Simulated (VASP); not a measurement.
A run of VASP 6.6.1 is set up as follows.

File INCAR:

```
SYSTEM = AlAs
PREC = Accurate ; ENCUT = 500
EDIFF = 1E-6 ; ISMEAR = 0
SIGMA = 0.02 ; LREAL = .False.
LASPH = .True. ; NELM = 120
ALGO = Normal ; ISIF = 2
LWAVE = .False. ; LCHARG = .True.
GGA = PS ; LELF = .True.
LVHAR = .True. ; NBANDS = 16
GGA_COMPAT = .False.
```

KPOINTS

```
regular mesh
0
Gamma
  8 6 8
  0 0 0
```

Contents of POSCAR:

```
AlAs
1.0
    4.0045551038      0.0000000000      0.0000000000
    0.0000000000      5.6632961391      0.0000000000
    0.0000000000      0.0000000000      4.0180828076
Al As
2 2
Direct
    0.0000000000      0.0002612504      0.0000000000
    0.5000000000      0.5002612504      0.5000000000
    0.0000000000      0.2497387496      0.5000000000
    0.5000000000      0.7497387496      0.0000000000
```

Potentials or basis: VASP PAW PBE potentials, release 64 (Al, As).

Launch:

```sh
$ cat potpaw_PBE.64/Al/POTCAR potpaw_PBE.64/As/POTCAR > POTCAR
$ mpirun -np 1 vasp_std > vasp.out
```

What does it give for the pressure?

0.5 GPa.

Estimate the band gap on the k mesh.

1.31 eV.

Stress tensor (GPa, compression positive):
```
0.62 0.00 0.00
0.00 0.51 0.00
0.00 0.00 0.27
```

Caveat: the PAW data sets were made with another functional, which shifts forces and pressure a little. A k mesh can miss the band edges.

Run time: the PBEsol single point behind this (4 atoms in its input) took 20 min on one MPI rank of AMD EPYC 7R13 (Zen 3). The host was shared with other jobs.
